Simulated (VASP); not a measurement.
# PrW2I2 in VASP: a series of runs, part 2 of 2

VASP 6.6.1.

### 4 Relaxation of cell and atoms, PBE

This run uses another cell than the first one, of 28.35 Å³/atom.

The input, INCAR:

```
  PREC = Accurate
  ENCUT = 500
  EDIFF = 1E-7
  ISMEAR = 0
  SIGMA = 0.2
  LREAL = F
  LASPH = T
  NELM = 200
  ALGO = Normal
  ISIF = 3
  LWAVE = F
  LCHARG = F
  GGA = PE
  IBRION = 2
  NSW = 36
  EDIFFG = -0.08
  GGA_COMPAT = F
  NELMIN = 4
  LMAXMIX = 6
```

The input, KPOINTS:

```
regular mesh
0
Gamma
  4 4 4
```

The input, POSCAR:

```
PrW2I2
1.0
    0.0000000000      3.2070469700      6.9624781400
    3.1745413400      0.0000000000      6.9624781400
    3.1745413400      3.2070469700      0.0000000000
Pr W I
1 2 2
Direct
    0.0000000000      0.0000000000      0.0000000000
    0.3632000100      0.3632000100      0.6367999900
    0.6367999900      0.6367999900      0.3632000100
    0.7500000000      0.7500000000      0.7500000000
    0.2500000000      0.2500000000      0.2500000000
```

Potentials or basis: VASP PAW PBE potentials, release 64 (Pr_3, W_sv, I), 4f in core.

Started as:

```console
$ cat potpaw_PBE.64/Pr_3/POTCAR potpaw_PBE.64/W_sv/POTCAR potpaw_PBE.64/I/POTCAR > POTCAR
$ mpirun -np 1 vasp_std > vasp.out
```

OUTCAR:

```text
PREC = Accurate
   ENCUT = 500
   EDIFF = 1E-7
   ISMEAR = 0
   LREAL = F
   LASPH = T
   NELM = 200
   ISIF = 3
   GGA = PE
   IBRION = 2
   NSW = 36
   EDIFFG = -0.08
   NELMIN = 4

 ion  position               nearest neighbor table
   1  0.000  0.000  0.000-   3 3.70   3 3.70   2 3.70   2 3.70
   2  0.363  0.363  0.637-   4 2.75   4 2.75   5 2.75   5 2.75   1 3.70   1 3.70
   3  0.637  0.637  0.363-   5 2.75   5 2.75   4 2.75   4 2.75   1 3.70   1 3.70
   4  0.750  0.750  0.750-   2 2.75   2 2.75   3 2.75   3 2.75   5 3.17   5 3.17   5 3.21   5 3.21

   5  0.250  0.250  0.250-   3 2.75   3 2.75   2 2.75   2 2.75   4 3.17   4 3.17   4 3.21   4 3.21

  LATTYP: Found a face centered orthorhombic cell.
 ALAT       =     6.3490826800
 B/A-ratio  =     1.0102394729
 C/A-ratio  =     2.1932233335

  Lattice vectors:

 A1 = (   0.0000000000,   3.2070469700,   6.9624781400)
 A2 = (   3.1745413400,   0.0000000000,   6.9624781400)
 A3 = (   3.1745413400,   3.2070469700,   0.0000000000)

Analysis of symmetry for initial positions (statically):
=====================================================================
 Subroutine PRICEL returns:
 Original cell was already a primitive cell.

 Routine SETGRP: Setting up the symmetry group for a
 face centered orthorhombic supercell.

 Subroutine GETGRP returns: Found  8 space group operations
[... 174 lines left out ...]
  in kB       -4.4896385    -15.3988994    -91.3324104      0.0000000      0.0000000      0.0000000
  external PRESSURE =     -37.0736495 kB  Pullay stress =       0.0000000 kB
[... 98 lines left out ...]
  FREE ENERGIE OF THE ION-ELECTRON SYSTEM (eV)
  ---------------------------------------------------
  free  energy   TOTEN  =       -27.2570847459 eV

  energy  without entropy=      -27.1610004347  energy(sigma->0) =      -27.20904259

 E-fermi :  10.2681     XC(G=0): -11.6784

 val. band max:       10.2532634634   @ k =   0.2500   0.0000   0.0000
 cond. band min:      10.3185927200   @ k =   0.5000   0.0000   0.2500
 fundamental gap:      0.0653292567
 Fermi energy:        10.2681466142

 k-point     1 :       0.0000    0.0000    0.0000
  band No.  band energies     occupation
      1     -63.3940      2.00000
      2     -63.2709      2.00000
      3     -28.2781      2.00000
      4     -27.7953      2.00000
      5     -27.7783      2.00000
      6     -27.6533      2.00000
[... 601 lines left out ...]
     30      11.8804      0.00000
     31      12.5191      0.00000

[... ionic steps 4 to 22 ...]

--------------------------------------- Ionic step       23  -------------------------------------------

 number of electron      52.9999999 magnetization

------------------------ aborting loop because EDIFF is reached ----------------------------------------
[... 73 lines left out ...]
--------------------------------------- Ionic step       25  -------------------------------------------

 number of electron      52.9999999 magnetization

 Free energy of the ion-electron system (eV)
  ---------------------------------------------------
  ext. energy  EPLUGINS =         0.00000000
  ---------------------------------------------------
  free energy    TOTEN  =       -29.93071844 eV

  energy without entropy =      -29.85374912  energy(sigma->0) =      -29.89223378

 E-fermi :   8.3182     XC(G=0): -10.8426

 val. band max:        8.2801993440   @ k =   0.2500   0.0000   0.0000
 cond. band min:       8.3224812153   @ k =   0.2500   0.2500   0.0000
 fundamental gap:      0.0422818712
 Fermi energy:         8.3182116919

 k-point     1 :       0.0000    0.0000    0.0000
  band No.  band energies     occupation
      1     -65.6414      2.00000
      2     -65.4821      2.00000
      3     -30.5343      2.00000
      4     -29.9373      2.00000
      5     -29.9326      2.00000
      6     -29.7565      2.00000
[... 633 lines left out ...]
  FREE ENERGIE OF THE ION-ELECTRON SYSTEM (eV)
  ---------------------------------------------------
  free  energy   TOTEN  =       -29.9307184446 eV

  energy  without entropy=      -29.8537491209  energy(sigma->0) =      -29.89223378

 reached required accuracy - stopping structural energy minimisation
```

OSZICAR:

```text
N       E                     dE             d eps       ncg     rms          rms(c)
DAV:   1     0.503636783833E+03    0.50364E+03   -0.27858E+04  1244   0.157E+03
DAV:   2     0.388457582294E+01   -0.49975E+03   -0.49292E+03  1259   0.420E+02
DAV:   3    -0.258404255746E+02   -0.29725E+02   -0.29123E+02  1515   0.872E+01
DAV:   4    -0.274581242500E+02   -0.16177E+01   -0.15966E+01  1793   0.169E+01
[... 308 lines left out ...]
DAV:   5    -0.299307200182E+02    0.95651E-06   -0.49727E-05  1455   0.407E-02    0.295E-02
DAV:   6    -0.299307199844E+02    0.33801E-07   -0.90188E-06  1679   0.162E-02    0.178E-02
DAV:   7    -0.299307186987E+02    0.12857E-05   -0.43048E-06  1441   0.129E-02    0.234E-03
DAV:   8    -0.299307183757E+02    0.32296E-06   -0.49702E-07  1268   0.381E-03    0.941E-04
DAV:   9    -0.299307184446E+02   -0.68864E-07   -0.46143E-08   705   0.134E-03
  25 F= -.29930718E+02 E0= -.29892234E+02  d E =-.888577E-03
```

CONTCAR:

```text
PrW2I2
   1.00000000000000
     0.0000000000000000    3.5125535040460809    5.1126557694875929
     3.4955263920138795    0.0000000000000000    5.1126557694875929
     3.4955263920138795    3.5125535040460809    0.0000000000000000
  Pr              W               I
     1     2     2
Direct
     1.0000000000000000    1.0000000000000000    0.0000000000000000
     0.3846452448627495    0.3846452448627495    0.6153547551372505
     0.6153547551372505    0.6153547551372505    0.3846452448627495
     0.7500000000000000    0.7500000000000000    0.7500000000000000
     0.2500000000000000    0.2500000000000000    0.2500000000000000

  0.00000000E+00  0.00000000E+00  0.00000000E+00
  0.00000000E+00  0.00000000E+00  0.00000000E+00
  0.00000000E+00  0.00000000E+00  0.00000000E+00
  0.00000000E+00  0.00000000E+00  0.00000000E+00
  0.00000000E+00  0.00000000E+00  0.00000000E+00
```

It took 23 min on 1 thread of Intel Xeon 6975P-C (Granite Rapids), shared host; peak memory 0.43 GiB.

What came out:

| Quantity | Value |
| --- | --- |
| Free energy | -29.9307 eV |
| Relaxed volume | 25.11 Å³/atom |
| Relaxed cell | a = 6.203 Å, b = 6.193 Å, c = 4.955 Å, α = 66.54°, β = 66.34°, γ = 47.13° |
| Space group after relaxing (to 0.1 Å) | I4/mmm (No. 139) |
| Energy gained by relaxing | 787.5 meV/atom |
| Ionic steps | 25 |
| Pressure after relaxing | -0.1 GPa |
| Largest force after relaxing | 0.052 eV/Å |
| Band gap on the k mesh | zero (an odd number of electrons rules out a gap without spin polarisation) |

Forces on the atoms (eV/Å):
```
Pr   0.000  0.000  0.000
W    0.000  0.000  0.052
W    0.000  0.000 -0.052
I    0.000  0.000  0.000
I    0.000  0.000  0.000
```

Step by step:
| step | energy change (eV) | largest force (eV/Å) | pressure (GPa) | volume (Å³) |
| --- | --- | --- | --- | --- |
| 1 | 0.0000 | 1.2879 | -3.71 | 141.77 |
| 2 | -0.7256 | 2.2932 | 1.87 | 128.50 |
| 3 | -1.2638 | 3.8516 | 23.16 | 106.25 |
| 4 | -1.2850 | 3.7298 | 15.87 | 111.62 |
| 5 | -1.4165 | 3.6929 | 16.54 | 110.80 |
| 6 | -1.7809 | 3.5024 | 19.11 | 108.27 |
| 7 | -2.0391 | 0.8204 | 27.57 | 103.04 |
| 8 | -2.0730 | 1.9058 | 24.76 | 104.43 |
| 9 | -2.4298 | 1.3284 | 21.85 | 106.00 |
| 10 | -3.1916 | 0.4154 | 15.20 | 110.73 |
| 11 | -3.4155 | 4.8853 | 9.32 | 120.28 |
| 12 | -3.5332 | 3.0801 | 10.31 | 116.99 |
| 13 | -3.7546 | 1.7598 | 6.58 | 119.66 |
| 14 | -3.9078 | 0.3522 | -0.09 | 125.67 |
| 15 | -3.9103 | 0.1767 | 0.51 | 125.04 |
| 16 | -3.9103 | 0.1298 | 0.67 | 124.87 |
| 17 | -3.9164 | 0.0784 | 0.48 | 125.20 |
| 18 | -3.9276 | 0.0771 | -0.04 | 126.17 |
| 19 | -3.9202 | 0.3940 | -0.92 | 128.10 |
| 20 | -3.9295 | 0.1749 | -0.33 | 126.77 |
| 21 | -3.9311 | 0.1743 | -0.26 | 126.59 |
| 22 | -3.9347 | 0.1696 | -0.03 | 126.05 |
| 23 | -3.9361 | 0.1485 | 0.48 | 124.97 |
| 24 | -3.9366 | 0.1580 | 0.31 | 125.32 |
| 25 | -3.9374 | 0.0521 | -0.10 | 125.55 |

Final structure:
```cif
data_structure
_symmetry_space_group_name_H-M 'P 1'
_symmetry_Int_Tables_number 1
_cell_length_a 6.2030
_cell_length_b 6.1934
_cell_length_c 4.9555
_cell_angle_alpha 66.539
_cell_angle_beta 66.335
_cell_angle_gamma 47.125
_cell_volume 125.55
loop_
_atom_site_label
_atom_site_type_symbol
_atom_site_fract_x
_atom_site_fract_y
_atom_site_fract_z
_atom_site_occupancy
Pr1 Pr 0.00000 0.00000 0.00000 1
W1 W 0.38465 0.38465 0.61535 1
W2 W 0.61535 0.61535 0.38465 1
I1 I 0.75000 0.75000 0.75000 1
I2 I 0.25000 0.25000 0.25000 1
```

Caveat: the k points lie up to 0.35 Å⁻¹ apart in the final cell, too coarse for converged energies and pressures of a metal; a cell axis changed by over 15 % at a fixed basis, so the end point is rough; spin-orbit coupling is left out, which moves the levels of the heavy elements; the 4f electrons are frozen in the core, so they carry no moment and show no levels; the run has no spin polarisation; the relaxation stopped at a loose force limit of 0.08 eV/Å, so its end isn't a converged minimum. Spin polarisation is off, so any magnetic state and its effect on volume and gap are missing.

### 5 Summary

```tsv
cell	gap on the mesh (eV)	pressure (GPa)	relaxed volume (Å³/atom)	largest force (eV/Å)
relaxed from a = 6.000 Å, angles 115.9, 115.9, 97.2°, 5 atoms, atomic positions A	none	0.0	25.04	0.03
relaxed from a = 6.327 Å, angles 122.5, 122.5, 85.7°, 5 atoms, atomic positions B	none	0.0	32.00	-
relaxed from a = 7.666, b = 7.652, c = 4.513 Å, angles 73.0, 72.7, 34.3°, 5 atoms, atomic positions C	none	-0.1	25.11	0.05
```

Alike in all rows: task relaxation of cell and atoms; level PBE; potentials or basis VASP PAW PBE potentials, release 64 (Pr_3, W_sv, I), 4f in core; no spin polarisation; k mesh 4 × 4 × 4; cutoff (eV) 500; smearing gaussian 0.2 eV.

Caveats: some runs use coarse meshes; spin-orbit coupling is left out, which moves the levels of the heavy elements; the 4f electrons are frozen in the core, so they carry no moment and show no levels; the run has no spin polarisation; the relaxation stopped at a loose force limit of 0.08 eV/Å, so its end isn't a converged minimum (at least some runs); the volume moved by over 15 % at a fixed basis, so the end points are rough (at least some runs); a cell axis changed by over 15 % at a fixed basis, so the end point is rough (at least some runs).

Total energies depend on the potentials used, so only differences within one code and one set of settings carry meaning.

The gap in the log of VASP goes by the Fermi energy; the results here count the filled bands.